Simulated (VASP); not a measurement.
# GaAs (R3m) in VASP: a series of runs

GaAs is run at these levels: LDA; tasks: relaxation of the atoms.

Program: VASP 6.6.1. These are calculated values, not measurements. Logs are shortened: lines on timing, memory, paths and dates and some standing lists are left out, and cuts for length are marked.

## (1) The cell of the first run

The structure is trigonal, space group R3m (No. 160). The conventional cell has a = 3.902 Å, b = 3.902 Å, c = 9.774 Å, α = 90.00°, β = 90.00°, γ = 120.00°. Ga (site symmetry 3m) has 4 As at 2.40 to 2.42 Å within 3.2 Å. As (site symmetry 3m) has 4 Ga at 2.40 to 2.42 Å within 3.2 Å.

## (2) Relaxation of the atoms, LDA (strained cell)

File INCAR:

```
SYSTEM = GaAs
PREC = Accurate
ENCUT = 450
EDIFF = 1E-7
ISMEAR = 0
SIGMA = 0.01
LREAL = .False.
LASPH = .True.
NELM = 120
ALGO = Normal
ISIF = 2
LWAVE = .False.
LCHARG = .False.
GGA = CA
IBRION = 2
NSW = 60
EDIFFG = -0.002
GGA_COMPAT = .False.
NELMIN = 4
```

File KPOINTS:

```
Automatic mesh
0
Gamma
  9 9 9
  0 0 0
```

File POSCAR:

```
GaAs
1.0
    0.0414445294      2.8007108113      2.8007108113
    2.8007108113      0.0414445294      2.8007108113
    2.8007108113      2.8007108113      0.0414445294
Ga As
1 1
Direct
    0.0010693168      0.0010693168      0.0010693168
    0.2489306832      0.2489306832      0.2489306832
```

Potentials or basis: VASP PAW LDA potentials, release 64 (Ga_d, As).

Started as:

```console
> cat potpaw_LDA.64/Ga_d/POTCAR potpaw_LDA.64/As/POTCAR > POTCAR
> mpirun -np 1 vasp_std > vasp.out
```

OUTCAR:

```text
SYSTEM = GaAs
   PREC = Accurate
   ENCUT = 450
   EDIFF = 1E-7
   ISMEAR = 0
   LREAL = .False.
   LASPH = .True.
   NELM = 120
   ISIF = 2
   GGA = CA
   IBRION = 2
   NSW = 60
   EDIFFG = -0.002
   NELMIN = 4

 ion  position               nearest neighbor table
   1  0.001  0.001  0.001-   2 2.40   2 2.40   2 2.40   2 2.42
   2  0.249  0.249  0.249-   1 2.40   1 2.40   1 2.40   1 2.42

  LATTYP: Found a trigonal (rhomboedric) cell.
 ALAT       =     3.9610200386
 COS(alpha) =     0.5147415028

  Lattice vectors:

 A1 = (   0.0414445294,   2.8007108113,   2.8007108113)
 A2 = (   2.8007108113,   0.0414445294,   2.8007108113)
 A3 = (   2.8007108113,   2.8007108113,   0.0414445294)

Analysis of symmetry for initial positions (statically):
=====================================================================
 Subroutine PRICEL returns:
 Original cell was already a primitive cell.

 Routine SETGRP: Setting up the symmetry group for a
 trigonal (rhombohedral) supercell.

 Subroutine GETGRP returns: Found  6 space group operations
 (whereof  6 operations were pure point group operations)
 out of a pool of 12 trial point group operations.

The static configuration has the point symmetry C_3v.

Analysis of symmetry for dynamics (positions and initial velocities):
=====================================================================
 Subroutine PRICEL returns:
 Original cell was already a primitive cell.

 Routine SETGRP: Setting up the symmetry group for a
 trigonal (rhombohedral) supercell.

 Subroutine GETGRP returns: Found  6 space group operations
 (whereof  6 operations were pure point group operations)
 out of a pool of 12 trial point group operations.

The dynamic configuration has the point symmetry C_3v.

 Subroutine INISYM returns: Found  6 space group operations
 (whereof  6 operations are pure point group operations),
 and found     1 'primitive' translations

----------------------------------------------------------------------------------------

                                     Primitive cell

  volume of cell :      42.9622

  direct lattice vectors                    reciprocal lattice vectors
     0.041444529  2.800710811  2.800710811    -0.182538488  0.179876697  0.179876697
     2.800710811  0.041444529  2.800710811     0.179876697 -0.182538488  0.179876697
     2.800710811  2.800710811  0.041444529     0.179876697  0.179876697 -0.182538488

  length of vectors
     3.961020039  3.961020039  3.961020039     0.313099907  0.313099907  0.313099907

  position of ions in fractional coordinates (direct lattice)
     0.001069317  0.001069317  0.001069317
     0.248930683  0.248930683  0.248930683

  ion indices of the primitive-cell ions
   primitive index   ion index
                 1           1
                 2           2

----------------------------------------------------------------------------------------

 KPOINTS: Automatic mesh

Automatic generation of k-mesh.
 Grid dimensions read from file:
 generate k-points for:    9    9    9

 Generating k-lattice:

  Cartesian coordinates                     Fractional coordinates (reciprocal lattice)
    -0.020282054  0.019986300  0.019986300     0.111111111 -0.000000000 -0.000000000
     0.019986300 -0.020282054  0.019986300    -0.000000000  0.111111111 -0.000000000
     0.019986300  0.019986300 -0.020282054    -0.000000000 -0.000000000  0.111111111

  Length of vectors
     0.034788879  0.034788879  0.034788879

[... 61 lines left out ...]
   POTIM  = 0.5000    time-step for ionic-motion
   TEBEG  =    0.0;   TEEND  =   0.0 temperature during run
   PSTRESS=    0.0 pullay stress
   NELECT =      18.0000    total number of electrons
   NUPDOWN=      -1.0000    fix difference up-down
   EMIN   =  10.00;   EMAX   =-10.00  energy-range for DOS
   EFERMI =   0.00;   METHOD = LEGACY
   ISMEAR =     0;   SIGMA  =   0.01  broadening in eV -4-tet -1-fermi 0-gaus
   EFERMI_NEDOS =   21; number of points for ismear=-14 and -15
   IALGO  =     38    algorithm
   IMIX   =      4    mixing-type and parameters
     AMIX     =   0.40;   BMIX     =  1.00
     AMIX_MAG =   1.60;   BMIX_MAG =  1.00
  volume/ion in A,a.u.               =      21.48       144.96
  Fermi-wavevector in a.u.,A,eV,Ry     =   1.225002  2.314917 20.417298  1.500629
  Thomas-Fermi vector in A             =   2.360056
   LORBIT       =      0    0 simple, 1 ext, 2 COOP (PROOUT), +10 PAW based schemes
   GGA     = CA    functional components
   LHFCALC =     F    Hartree Fock is set to
   AEXX    =    0.0000 exact exchange contribution
   IVDW    =     0    specifies the selected vdW correction
   LEPSILON=     F    determine dielectric tensor
   LRPA    =     F    only Hartree local field effects (RPA)
 conjugate gradient relaxation of ions
 non-spin polarized calculation
 Gauss-broadening in eV      SIGMA  =   0.01
  energy-cutoff  :      450.00
  volume of cell :       42.96
 maximum number of plane-waves:       944
   NGX = 13   NGY = 13   NGZ = 13

--------------------------------------- Ionic step        1  -------------------------------------------

 number of electron      17.9999999 magnetization

 Free energy of the ion-electron system (eV)
  ---------------------------------------------------
  ext. energy  EPLUGINS =         0.00000000
  ---------------------------------------------------
  free energy    TOTEN  =        -9.62605530 eV

  energy without entropy =       -9.62605530  energy(sigma->0) =       -9.62605530

------------------------ aborting loop because EDIFF is reached ----------------------------------------

  FORCE on cell =-STRESS in cart. coord.  units (eV):
  Direction    XX          YY          ZZ          XY          YZ          ZX
  --------------------------------------------------------------------------------------
  -------------------------------------------------------------------------------------
  Total        0.5643551      0.5643551      0.5643551     -0.2466370     -0.2466370     -0.2466370
  in kB       21.0463146     21.0463146     21.0463146     -9.1977534     -9.1977534     -9.1977534
  external PRESSURE =      21.0463146 kB  Pullay stress =       0.0000000 kB

 VOLUME and BASIS-vectors are now :
 -----------------------------------------------------------------------------
  energy-cutoff  :      450.00
  volume of cell :       42.96
      direct lattice vectors                 reciprocal lattice vectors
     0.041444529  2.800710811  2.800710811    -0.182538488  0.179876697  0.179876697
     2.800710811  0.041444529  2.800710811     0.179876697 -0.182538488  0.179876697
     2.800710811  2.800710811  0.041444529     0.179876697  0.179876697 -0.182538488

 POSITION                                       TOTAL-FORCE (eV/Angst)
 -----------------------------------------------------------------------------------
      0.00603      0.00603      0.00603         0.002295      0.002295      0.002295
      1.40468      1.40468      1.40468        -0.002295     -0.002295     -0.002295
 -----------------------------------------------------------------------------------
    total drift:                                0.000224      0.000224      0.000224

  FREE ENERGIE OF THE ION-ELECTRON SYSTEM (eV)
  ---------------------------------------------------
  free  energy   TOTEN  =        -9.6260552997 eV

  energy  without entropy=       -9.6260552997  energy(sigma->0) =       -9.62605530

--------------------------------------- Ionic step        2  -------------------------------------------

 number of electron      17.9999999 magnetization

 Free energy of the ion-electron system (eV)
  ---------------------------------------------------
  ext. energy  EPLUGINS =         0.00000000
  ---------------------------------------------------
  free energy    TOTEN  =        -9.62605612 eV

  energy without entropy =       -9.62605612  energy(sigma->0) =       -9.62605612

 E-fermi :   4.4862     XC(G=0): -10.1363

 val. band max:        4.3623483577   @ k =   0.0000   0.0000   0.0000
 cond. band min:       4.9925900361   @ k =   0.0000   0.0000   0.0000
 fundamental gap:      0.6302416784
 Fermi energy:         4.4861778983

 k-point     1 :       0.0000    0.0000    0.0000
  band No.  band energies     occupation
      1     -10.7343      2.00000
      2     -10.7341      2.00000
      3     -10.7341      2.00000
      4     -10.6432      2.00000
      5     -10.6432      2.00000
      6      -8.8416      2.00000
      7       4.1581      2.00000
      8       4.3623      2.00000
      9       4.3623      2.00000
     10       4.9926      0.00000
     11       7.8405      0.00000
     12       8.0642      0.00000
     13       8.0642      0.00000
[... 354 lines left out ...]
  band No.  band energies     occupation
      1     -10.8601      2.00000
      2     -10.6796      2.00000
      3     -10.6774      2.00000
      4     -10.6733      2.00000
      5     -10.6286      2.00000
      6      -6.2789      2.00000
      7      -2.5874      2.00000
      8       1.3875      2.00000
      9       1.5712      2.00000
     10       5.4840      0.00000
     11       6.0129      0.00000
     12      14.2806      0.00000
     13      14.2930      0.00000

 [... further k-points ...]

------------------------ aborting loop because EDIFF is reached ----------------------------------------

  FORCE on cell =-STRESS in cart. coord.  units (eV):
  Direction    XX          YY          ZZ          XY          YZ          ZX
  --------------------------------------------------------------------------------------
  -------------------------------------------------------------------------------------
  Total        0.5633049      0.5633049      0.5633049     -0.2448488     -0.2448488     -0.2448488
  in kB       21.0071499     21.0071499     21.0071499     -9.1310687     -9.1310687     -9.1310687
  external PRESSURE =      21.0071499 kB  Pullay stress =       0.0000000 kB

 VOLUME and BASIS-vectors are now :
 -----------------------------------------------------------------------------
  energy-cutoff  :      450.00
  volume of cell :       42.96
      direct lattice vectors                 reciprocal lattice vectors
     0.041444529  2.800710811  2.800710811    -0.182538488  0.179876697  0.179876697
     2.800710811  0.041444529  2.800710811     0.179876697 -0.182538488  0.179876697
     2.800710811  2.800710811  0.041444529     0.179876697  0.179876697 -0.182538488

 POSITION                                       TOTAL-FORCE (eV/Angst)
 -----------------------------------------------------------------------------------
      0.00614      0.00614      0.00614         0.000004      0.000004      0.000004
      1.40457      1.40457      1.40457        -0.000004     -0.000004     -0.000004
 -----------------------------------------------------------------------------------
    total drift:                                0.000041      0.000041      0.000041

  FREE ENERGIE OF THE ION-ELECTRON SYSTEM (eV)
  ---------------------------------------------------
  free  energy   TOTEN  =        -9.6260561216 eV

  energy  without entropy=       -9.6260561216  energy(sigma->0) =       -9.62605612

 reached required accuracy - stopping structural energy minimisation
```

Run time: 71 s. Hardware: 1 thread of Oxide Virtual Turin-like, shared host; peak memory 0.14 GiB.

What came out:

| Quantity | Value |
| --- | --- |
| Free energy | -9.6261 eV |
| Energy gained by relaxing | 0.0 meV/atom |
| Ionic steps | 2 |
| Pressure after relaxing | 2.1 GPa |
| Band gap on the k mesh | 0.63 eV |

Final structure:
```
Ga As
1.0
     0.04144    2.80071    2.80071
     2.80071    0.04144    2.80071
     2.80071    2.80071    0.04144
Ga As
1 1
Direct
  0.00109 0.00109 0.00109
  0.24891 0.24891 0.24891
```

Levels at points of the mesh, in eV from the valence-band top:
| k point | band 7 | band 8 | band 9 | band 10 | band 11 | band 12 |
| --- | --- | --- | --- | --- | --- | --- |
| (0.00, 0.00, 0.00) | -0.20 | 0.00 | 0.00 | 0.63 | 3.48 | 3.70 |

Caveat: the cell differs from its parent crystal (strained cell); semilocal functionals underestimate gaps, and a narrow one can read as zero.

## (3) Relaxation of the atoms, LDA (strained cell)

File INCAR:

```
PREC = Accurate
ENCUT = 450
EDIFF = 1E-7
ISMEAR = 0
SIGMA = 0.01
LREAL = F
LASPH = T
NELM = 120
ALGO = Normal
ISIF = 2
LWAVE = F
LCHARG = F
IBRION = 2
NSW = 60
EDIFFG = -0.002
GGA_COMPAT = F
NELMIN = 4
```

File KPOINTS:

```
Automatic mesh
0
Gamma
  9 9 9
```

File POSCAR:

```
GaAs
1.0
    0.0448205690      2.8040868509      2.8040868509
    2.8040868509      0.0448205690      2.8040868509
    2.8040868509      2.8040868509      0.0448205690
Ga As
1 1
Direct
    0.0000000000      0.0000000000      0.0000000000
    0.2500000000      0.2500000000      0.2500000000
```

Potentials or basis: VASP PAW LDA potentials, release 64 (Ga_d, As).

Started as:

```console
> cat potpaw_LDA.64/Ga_d/POTCAR potpaw_LDA.64/As/POTCAR > POTCAR
> mpirun -np 1 vasp_std > vasp.out
```

It took 91 s on 1 thread of Oxide Virtual Turin-like, shared host; peak memory 0.14 GiB.

Results (log left out):

* Free energy: -9.6262 eV
* Energy gained by relaxing: 1.3 meV/atom
* Ionic steps: 3
* Pressure after relaxing: 1.9 GPa
* Band gap on the k mesh: 0.61 eV

Stress tensor (GPa, compression positive):
```
 1.95 -0.99 -0.99
-0.99  1.95 -0.99
-0.99 -0.99  1.95
```

Step by step:
| step | energy change (eV) | largest force (eV/Å) | pressure (GPa) |
| --- | --- | --- | --- |
| 1 | 0.0000 | 0.2192 | 2.03 |
| 2 | -0.0025 | 0.0171 | 1.97 |
| 3 | -0.0025 | 0.0001 | 1.95 |

Final structure:
```cif
data_structure
_symmetry_space_group_name_H-M 'P 1'
_symmetry_Int_Tables_number 1
_cell_length_a 3.9658
_cell_length_b 3.9658
_cell_length_c 3.9658
_cell_angle_alpha 58.941
_cell_angle_beta 58.941
_cell_angle_gamma 58.941
_cell_volume 43.04
loop_
_atom_site_label
_atom_site_type_symbol
_atom_site_fract_x
_atom_site_fract_y
_atom_site_fract_z
_atom_site_occupancy
Ga1 Ga 0.00117 0.00117 0.00117 1
As1 As 0.24883 0.24883 0.24883 1
```

Levels at points of the mesh, in eV from the valence-band top:
```csv
k point,band 7,band 8,band 9,band 10,band 11,band 12
"(0.00, 0.00, 0.00)",-0.22,0.00,0.00,0.61,3.46,3.70
```

Caveat: the cell differs from its parent crystal (strained cell); semilocal functionals underestimate gaps, and a narrow one can read as zero.
